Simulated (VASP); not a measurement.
# Al4H in VASP: further runs

Al4H is run at these levels: PBE; tasks: single point.

All numbers are computed with VASP 6.6.1; they aren't measurements. Logs are shortened: lines on timing, memory, paths and dates and some standing lists are left out, and cuts for length are marked.

## Step 1: The cell of the first run

The cell holds a slab with vacuum, 5 atoms: a = 2.857 Å, b = 4.040 Å, c = 19.743 Å, α = 90.00°, β = 90.00°, γ = 90.00°.

## Step 2: Single point, PBE

The input, INCAR:

```
ALGO = Normal
DIPOL = 0.5 0.5 0.345
EDIFF = 1E-6
ENCUT = 400
GGA = PE
GGA_COMPAT = F
IDIPOL = 3
ISIF = 2
ISMEAR = 0
LASPH = T
LCHARG = F
LDIPOL = T
LREAL = F
LWAVE = F
NBANDS = 14
NELM = 120
NELMDL = -8
PREC = Accurate
SIGMA = 0.1
```

The input, KPOINTS:

```
k-points
0
Gamma
  9 7 1
```

The input, POSCAR:

```
Al4H
1.0
    2.8567582918      0.0000000000      0.0000000000
    0.0000000000      4.0400663207      0.0000000000
    0.0000000000      0.0000000000     19.7432786849
Al H
4 1
Direct
    0.5000000000      0.5000000000      0.2026005946
    0.0000000000      0.0000000000      0.2749482107
    0.5000000000      0.5000000000      0.3495466413
    0.0000000000      0.0000000000      0.4175232907
    0.3333333333      0.1000000000      0.4824524040
```

Potentials or basis: VASP PAW PBE potentials, release 64 (Al, H).

On the command line:

```sh
> cat potpaw_PBE.64/Al/POTCAR potpaw_PBE.64/H/POTCAR > POTCAR
> mpirun -np 1 vasp_std > vasp.out
```

OUTCAR:

```text
EDIFF = 1E-6
   ENCUT = 400
   GGA = PE
   ISIF = 2
   ISMEAR = 0
   LASPH = T
   LREAL = F
   NELM = 120
   NELMDL = -8
   PREC = Accurate

 ion  position               nearest neighbor table
   1  0.500  0.500  0.203-   2 2.86   2 2.86   2 2.86   2 2.86   3 2.90
   2  0.000  0.000  0.275-   4 2.81   1 2.86   1 2.86   1 2.86   1 2.86   3 2.88   3 2.88   3 2.88
                             3 2.88
   3  0.500  0.500  0.350-   4 2.81   4 2.81   4 2.81   4 2.81   2 2.88   2 2.88   2 2.88   2 2.88
                             1 2.90
   4  0.000  0.000  0.418-   5 1.65   3 2.81   3 2.81   3 2.81   3 2.81   2 2.81
   5  0.333  0.100  0.482-   4 1.65

  LATTYP: Found a simple orthorhombic cell.
 ALAT       =     2.8567582918
 B/A-ratio  =     1.4142135624
 C/A-ratio  =     6.9110777561

  Lattice vectors:

 A1 = (   2.8567582918,   0.0000000000,   0.0000000000)
 A2 = (   0.0000000000,   4.0400663207,   0.0000000000)
 A3 = (   0.0000000000,   0.0000000000,  19.7432786849)

Analysis of symmetry for initial positions (statically):
=====================================================================
 Subroutine PRICEL returns:
 Original cell was already a primitive cell.

 Routine SETGRP: Setting up the symmetry group for a
 simple orthorhombic supercell.

 Subroutine GETGRP returns: Found  1 space group operations
 (whereof  1 operations were pure point group operations)
 out of a pool of  8 trial point group operations.

The static configuration has the point symmetry C_1 .

Analysis of symmetry for dynamics (positions and initial velocities):
=====================================================================
 Subroutine PRICEL returns:
 Original cell was already a primitive cell.

 Routine SETGRP: Setting up the symmetry group for a
 simple orthorhombic supercell.

 Subroutine GETGRP returns: Found  1 space group operations
 (whereof  1 operations were pure point group operations)
 out of a pool of  8 trial point group operations.

The dynamic configuration has the point symmetry C_1 .

 Subroutine INISYM returns: Found  1 space group operations
 (whereof  1 operations are pure point group operations),
 and found     1 'primitive' translations

----------------------------------------------------------------------------------------

                                     Primitive cell

  volume of cell :     227.8669

  direct lattice vectors                    reciprocal lattice vectors
     2.856758292  0.000000000  0.000000000     0.350047116  0.000000000  0.000000000
     0.000000000  4.040066321  0.000000000     0.000000000  0.247520689  0.000000000
     0.000000000  0.000000000 19.743278685     0.000000000  0.000000000  0.050650149

  length of vectors
     2.856758292  4.040066321 19.743278685     0.350047116  0.247520689  0.050650149
[... 115 lines left out ...]
   IVDW    =     0    specifies the selected vdW correction
   LEPSILON=     F    determine dielectric tensor
   LRPA    =     F    only Hartree local field effects (RPA)
 non-spin polarized calculation
 Gauss-broadening in eV      SIGMA  =   0.10
  energy-cutoff  :      400.00
  volume of cell :      227.87
 maximum number of plane-waves:      4169
 NGX is ok and might be reduce to    20
   NGX =  9   NGY = 13   NGZ = 65

 dipolmoment           0.000000      0.000000     -0.026188 electrons x Angstroem

 number of electron      12.9999999 magnetization

 dipolmoment           0.000000      0.000000      0.040502 electrons x Angstroem

 Free energy of the ion-electron system (eV)
  ---------------------------------------------------
  ext. energy  EPLUGINS =         0.00000000
  ---------------------------------------------------
  free energy    TOTEN  =       -16.74048492 eV

  energy without entropy =      -16.72868569  energy(sigma->0) =      -16.73458531

 E-fermi :  -0.4466     XC(G=0):  -4.0893

 val. band max:       -0.4499627360   @ k =   0.4444  -0.2857   0.0000
 cond. band min:      -0.4280064626   @ k =   0.0000   0.0000   0.0000
 fundamental gap:      0.0219562734
 Fermi energy:        -0.4465840058

 k-point     1 :       0.0000    0.0000    0.0000
  band No.  band energies     occupation
      1     -10.8091      2.00000
      2      -8.6937      2.00000
      3      -6.2298      2.00000
      4      -3.3667      2.00000
      5      -2.5948      2.00000
      6      -1.0821      2.00000
      7      -0.4280      0.79276
      8       0.0272      0.00000
      9       1.6279      0.00000
     10       2.8469      0.00000
     11       3.0718      0.00000
     12       3.5827      0.00000
     13       4.5442      0.00000
     14       5.0390      0.00000
[... 377 lines left out ...]
      1      -9.2234      2.00000
      2      -8.0780      2.00000
      3      -7.1064      2.00000
      4      -6.0396      2.00000
      5      -4.3737      2.00000
      6      -2.8819      2.00000
      7      -0.5853      1.95023
      8       0.6786      0.00000
      9       2.8224      0.00000
     10       3.8400      0.00000
     11       4.8243      0.00000
     12       5.3172      0.00000
     13       6.0456      0.00000
     14       6.4902      0.00000

 [... further k-points ...]

------------------------ aborting loop because EDIFF is reached ----------------------------------------

 vacuum level on the upper side and lower side of the slab       (xc-potential included)         0.288        -0.357

  FORCE on cell =-STRESS in cart. coord.  units (eV):
  Direction    XX          YY          ZZ          XY          YZ          ZX
  --------------------------------------------------------------------------------------
  -------------------------------------------------------------------------------------
  Total       -1.9893378     -0.2491605     -1.1411576     -0.0033312     -0.6003923     -0.6123754
  in kB      -13.9874278     -1.7518970     -8.0237047     -0.0234222     -4.2214770     -4.3057325
  external PRESSURE =      -7.9210098 kB  Pullay stress =       0.0000000 kB

 VOLUME and BASIS-vectors are now :
 -----------------------------------------------------------------------------
  energy-cutoff  :      400.00
  volume of cell :      227.87
      direct lattice vectors                 reciprocal lattice vectors
     2.856758292  0.000000000  0.000000000     0.350047116  0.000000000  0.000000000
     0.000000000  4.040066321  0.000000000     0.000000000  0.247520689  0.000000000
     0.000000000  0.000000000 19.743278685     0.000000000  0.000000000  0.050650149

 POSITION                                       TOTAL-FORCE (eV/Angst)
 -----------------------------------------------------------------------------------
      1.42838      2.02003      4.00000         0.061051      0.014240      0.438619
      0.00000      0.00000      5.42838         0.016013      0.018536     -0.218370
      1.42838      2.02003      6.90120         0.162197      0.157761     -0.121183
      0.00000      0.00000      8.24328        -0.169614      0.023685     -0.105362
      0.95225      0.40401      9.52519        -0.069646     -0.214222      0.006296
 -----------------------------------------------------------------------------------
    total drift:                               -0.000142      0.000089      0.000001

  FREE ENERGIE OF THE ION-ELECTRON SYSTEM (eV)
  ---------------------------------------------------
  free  energy   TOTEN  =       -16.7404849187 eV

  energy  without entropy=      -16.7286856949  energy(sigma->0) =      -16.73458531

 vacuum level on the upper side and lower side of the slab         3.952         3.246
```

OSZICAR:

```text
N       E                     dE             d eps       ncg     rms          rms(c)
DAV:   1     0.273186744092E+02    0.27319E+02   -0.32909E+03   896   0.496E+02
DAV:   2    -0.155473853193E+02   -0.42866E+02   -0.39867E+02  1240   0.981E+01
[... 18 lines left out ...]
DAV:  21    -0.167403699710E+02   -0.59465E-04   -0.36144E-06  1042   0.745E-03    0.223E-03
DAV:  22    -0.167404441726E+02   -0.74202E-04   -0.57944E-06  1030   0.794E-03    0.163E-03
DAV:  23    -0.167404742436E+02   -0.30071E-04   -0.23933E-06  1060   0.536E-03    0.751E-04
DAV:  24    -0.167404833911E+02   -0.91475E-05   -0.60889E-07   984   0.264E-03    0.441E-04
DAV:  25    -0.167404846629E+02   -0.12717E-05   -0.93472E-08  1002   0.130E-03    0.405E-04
DAV:  26    -0.167404849187E+02   -0.25580E-06   -0.31418E-08   868   0.717E-04
   1 F= -.16740485E+02 E0= -.16734585E+02  d E =-.117992E-01
```

It took 2.4 min on 1 thread of Intel Xeon (Emerald Rapids), shared host; peak memory 0.28 GiB.

Results:

- Free energy: -16.7405 eV
- Largest force: 0.443 eV/Å
- Band gap on the k mesh: zero (an odd number of electrons rules out a gap without spin polarisation)

Forces on the atoms (eV/Å):
```
Al   0.061  0.014  0.439
Al   0.016  0.019 -0.218
Al   0.162  0.158 -0.121
Al  -0.170  0.024 -0.105
H   -0.070 -0.214  0.006
```

## Step 3: Single point, PBE

The input, INCAR:

```
SYSTEM = Al4H
  PREC = Accurate
  ENCUT = 400
  EDIFF = 1E-6
  ISMEAR = 0
  SIGMA = 0.1
  LREAL = .False.
  LASPH = .True.
  NELM = 120
  ALGO = Normal
  ISIF = 2
  LWAVE = .False.
  LCHARG = .False.
  LDIPOL = .True.
  IDIPOL = 3
  DIPOL = 0.5 0.5 0.344
  GGA = PE
  NBANDS = 14
  GGA_COMPAT = .False.
  NELMDL = -8
```

The input, KPOINTS:

```
regular mesh
0
Gamma
  9 7 1
  0 0 0
```

Changes to POSCAR since step 2:

```diff
@@ -12,2 +12,2 @@
     0.0000000000      0.0000000000      0.4175232907
-    0.3333333333      0.1000000000      0.4824524040
+    0.3333333333      0.2000000000      0.4743330601
```

Potentials or basis: VASP PAW PBE potentials, release 64 (Al, H).

On the command line:

```sh
> cat potpaw_PBE.64/Al/POTCAR potpaw_PBE.64/H/POTCAR > POTCAR
> mpirun -np 1 vasp_std > vasp.out
```

OUTCAR:

```text
SYSTEM = Al4H
   PREC = Accurate
   ENCUT = 400
   EDIFF = 1E-6
   ISMEAR = 0
   LREAL = .False.
   LASPH = .True.
   NELM = 120
   ISIF = 2
   GGA = PE
   NELMDL = -8

 ion  position               nearest neighbor table
   1  0.500  0.500  0.203-   2 2.86   2 2.86   2 2.86   2 2.86   3 2.90
   2  0.000  0.000  0.275-   4 2.81   1 2.86   1 2.86   1 2.86   1 2.86   3 2.88   3 2.88   3 2.88
                             3 2.88
   3  0.500  0.500  0.350-   4 2.81   4 2.81   4 2.81   4 2.81   2 2.88   2 2.88   2 2.88   2 2.88
                             1 2.90
   4  0.000  0.000  0.418-   5 1.68   3 2.81   3 2.81   3 2.81   3 2.81   2 2.81
[... 622 lines left out ...]
  -------------------------------------------------------------------------------------
  Total       -2.4755533     -0.2749663     -0.8555012     -0.0559698     -1.0601015     -0.7051086
  in kB      -17.4061046     -1.9333427     -6.0151979     -0.3935348     -7.4537831     -4.9577581
  external PRESSURE =      -8.4515484 kB  Pullay stress =       0.0000000 kB

 VOLUME and BASIS-vectors are now :
 -----------------------------------------------------------------------------
  energy-cutoff  :      400.00
  volume of cell :      227.87
      direct lattice vectors                 reciprocal lattice vectors
     2.856758292  0.000000000  0.000000000     0.350047116  0.000000000  0.000000000
     0.000000000  4.040066321  0.000000000     0.000000000  0.247520689  0.000000000
     0.000000000  0.000000000 19.743278685     0.000000000  0.000000000  0.050650149

 POSITION                                       TOTAL-FORCE (eV/Angst)
 -----------------------------------------------------------------------------------
      1.42838      2.02003      4.00000         0.061020      0.024407      0.359433
      0.00000      0.00000      5.42838         0.023537      0.047852     -0.212439
      1.42838      2.02003      6.90120         0.140236      0.271414     -0.100274
      0.00000      0.00000      8.24328        -0.054539      0.063064     -0.047570
      0.95225      0.80801      9.36489        -0.170254     -0.406737      0.000850
 -----------------------------------------------------------------------------------
    total drift:                               -0.000122     -0.000114      0.000054

  FREE ENERGIE OF THE ION-ELECTRON SYSTEM (eV)
  ---------------------------------------------------
  free  energy   TOTEN  =       -16.6122614557 eV

  energy  without entropy=      -16.5985128307  energy(sigma->0) =      -16.60538714

 vacuum level on the upper side and lower side of the slab         3.748         3.349
```

stdout:

```text
POSCAR found type information on POSCAR AlH
 POSCAR found :  2 types and       5 ions
 scaLAPACK will be used
 LDA part: xc-table for (Slater+PW92), standard interpolation
 POSCAR, INCAR and KPOINTS ok, starting setup
 FFT: planning ... GRIDC
 FFT: planning ... GRID_SOFT
 FFT: planning ... GRID
 WAVECAR not read
 entering main loop
```

It took 3.4 min on 1 thread of Intel Xeon 8481C, shared host; peak memory 0.28 GiB.

What came out:

* Free energy: -16.6123 eV
* Largest force: 0.441 eV/Å
* Band gap on the k mesh: zero (an odd number of electrons rules out a gap without spin polarisation)

Forces on the atoms (eV/Å):
```
Al   0.061  0.024  0.359
Al   0.024  0.048 -0.212
Al   0.140  0.271 -0.100
Al  -0.055  0.063 -0.048
H   -0.170 -0.407  0.001
```

Levels at points of the mesh, in eV from the Fermi level:
```csv
k point,band 3,band 4,band 5,band 6,band 7,band 8,band 9,band 10
"(0.00, 0.00, 0.00)",-5.69,-2.77,-2.08,-0.63,-0.07,0.77,2.02,2.98
```

## Step 4: Single point, PBE

The input, INCAR:

```
  PREC = Accurate
  ENCUT = 400
  EDIFF = 1E-6
  ISMEAR = 0
  SIGMA = 0.1
  LREAL = F
  LASPH = T
  NELM = 120
  ALGO = Normal
  ISIF = 2
  LWAVE = F
  LCHARG = F
  LDIPOL = T
  IDIPOL = 3
  DIPOL = 0.5 0.5 0.340
  GGA = PE
  NBANDS = 14
  GGA_COMPAT = F
  NELMDL = -8
```

The input, KPOINTS:

```
regular mesh
0
Gamma
  9 7 1
```

Changes to POSCAR since step 3:

```diff
@@ -12,2 +12,2 @@
     0.0000000000      0.0000000000      0.4175232907
-    0.3333333333      0.2000000000      0.4743330601
+    0.3333333333      0.3000000000      0.4561508658
```

On the command line:

```sh
> cat potpaw_PBE.64/Al/POTCAR potpaw_PBE.64/H/POTCAR > POTCAR
> mpirun -np 1 vasp_std > vasp.out
```

Wall time 2.1 min (1 thread of Intel Xeon 8481C, shared host); peak memory 0.28 GiB.

The run converged. Its results:

```
Free energy            : -16.4454 eV
Largest force          : 0.316 eV/Å
Band gap on the k mesh : zero (an odd number of electrons rules out a gap without spin polarisation)
```

Forces on the atoms (eV/Å):
```
Al   0.042  0.043  0.285
Al   0.057  0.086 -0.217
Al   0.014  0.279  0.016
Al   0.021 -0.121 -0.090
H   -0.133 -0.287  0.007
```

Levels at points of the mesh, in eV from the Fermi level:
```tsv
k point	band 4	band 5	band 6	band 7	band 8	band 9
(0.00, 0.00, 0.00)	-2.55	-1.98	-0.75	-0.20	1.13	1.74
```

## Step 5: Single point, PBE

The input, INCAR:

```
SYSTEM = Al4H
PREC = Accurate
ENCUT = 400
EDIFF = 1E-6
ISMEAR = 0
SIGMA = 0.1
LREAL = .FALSE.
LASPH = .TRUE.
NELM = 120
ALGO = Normal
ISIF = 2
LWAVE = .FALSE.
LCHARG = .FALSE.
LDIPOL = .TRUE.
IDIPOL = 3
DIPOL = 0.5 0.5 0.336
GGA = PE
NBANDS = 14
GGA_COMPAT = .FALSE.
NELMDL = -8
```

The input, KPOINTS:

```
regular mesh
0
G
  9 7 1
  0 0 0
```

Changes to POSCAR since step 4:

```diff
@@ -12,2 +12,2 @@
     0.0000000000      0.0000000000      0.4175232907
-    0.3333333333      0.3000000000      0.4561508658
+    0.3333333333      0.4000000000      0.4372269095
```

On the command line:

```sh
> cat potpaw_PBE.64/Al/POTCAR potpaw_PBE.64/H/POTCAR > POTCAR
> mpirun -np 1 vasp_std > vasp.out
```

It took 3.2 min on 1 thread of Intel Xeon 8481C, shared host; peak memory 0.28 GiB.

It converged, with:

```
Free energy            : -16.3666 eV
Largest force          : 0.393 eV/Å
Band gap on the k mesh : zero (an odd number of electrons rules out a gap without spin polarisation)
```

Forces on the atoms (eV/Å):
```
Al  -0.037  0.070  0.213
Al   0.092  0.044 -0.232
Al  -0.156  0.211 -0.193
Al   0.293  0.018  0.210
H   -0.192 -0.344  0.001
```

Levels at points of the mesh, in eV from the Fermi level:
| k point | band 2 | band 3 | band 4 | band 5 | band 6 | band 7 | band 8 | band 9 | band 10 | band 11 |
| --- | --- | --- | --- | --- | --- | --- | --- | --- | --- | --- |
| (0.00, 0.00, 0.00) | -8.58 | -5.42 | -2.45 | -1.80 | -1.28 | -0.23 | 0.69 | 1.72 | 2.94 | 3.62 |

## Step 6: Single point, PBE

The input, INCAR:

```
PREC = Accurate
ENCUT = 400
EDIFF = 1E-6
ISMEAR = 0
SIGMA = 0.1
LREAL = F
LASPH = T
NELM = 120
ALGO = Normal
ISIF = 2
LWAVE = F
LCHARG = T
LDIPOL = T
IDIPOL = 3
DIPOL = 0.5 0.5 0.346
GGA = PE
LELF = T
LVHAR = T
LVACPOTAV = T
NBANDS = 14
GGA_COMPAT = F
NELMDL = -8
```

The input, KPOINTS:

```
Automatic mesh
0
Gamma
  9 7 1
```

Changes to POSCAR since step 5:

```diff
@@ -12,2 +12,2 @@
     0.0000000000      0.0000000000      0.4175232907
-    0.3333333333      0.4000000000      0.4372269095
+    0.1666666667      0.2000000000      0.4851638974
```

Potentials or basis: VASP PAW PBE potentials, release 64 (Al, H).

On the command line:

```sh
> cat potpaw_PBE.64/Al/POTCAR potpaw_PBE.64/H/POTCAR > POTCAR
> mpirun -np 1 vasp_std > vasp.out
```

Wall time 3.9 min (1 thread of Intel Xeon 8481C, shared host); peak memory 0.28 GiB.

It converged, with:

| Quantity | Value |
| --- | --- |
| Free energy | -16.7007 eV |
| Largest force | 0.390 eV/Å |
| Band gap on the k mesh | zero (an odd number of electrons rules out a gap without spin polarisation) |

Forces in eV/Å, atoms in the order of the input:
```
Al   0.042  0.002  0.387
Al   0.018  0.043 -0.256
Al   0.094  0.180 -0.113
Al  -0.011  0.088 -0.027
H   -0.143 -0.313  0.008
```

Levels at points of the mesh, in eV from the Fermi level:
```tsv
k point	band 3	band 4	band 5	band 6	band 7	band 8	band 9	band 10
(0.00, 0.00, 0.00)	-5.42	-2.79	-2.08	-0.63	-0.02	0.65	2.00	3.15
```

## Step 7: Overview

```csv
cell,gap on the mesh (eV),largest force (eV/Å)
"as given, atomic positions A",none,0.44
"as given, atomic positions B",none,0.44
"as given, atomic positions C",none,0.32
"as given, atomic positions D",none,0.39
"as given, atomic positions E",none,0.39
```

Alike in all rows: task single point; level PBE; potentials or basis VASP PAW PBE potentials, release 64 (Al, H); no spin polarisation; k mesh 9 × 7 × 1; cutoff (eV) 400; smearing gaussian 0.1 eV.

Absolute energies hang on the potentials; compare differences alone.

The gap in the log of VASP goes by the Fermi energy; the results here count the filled bands.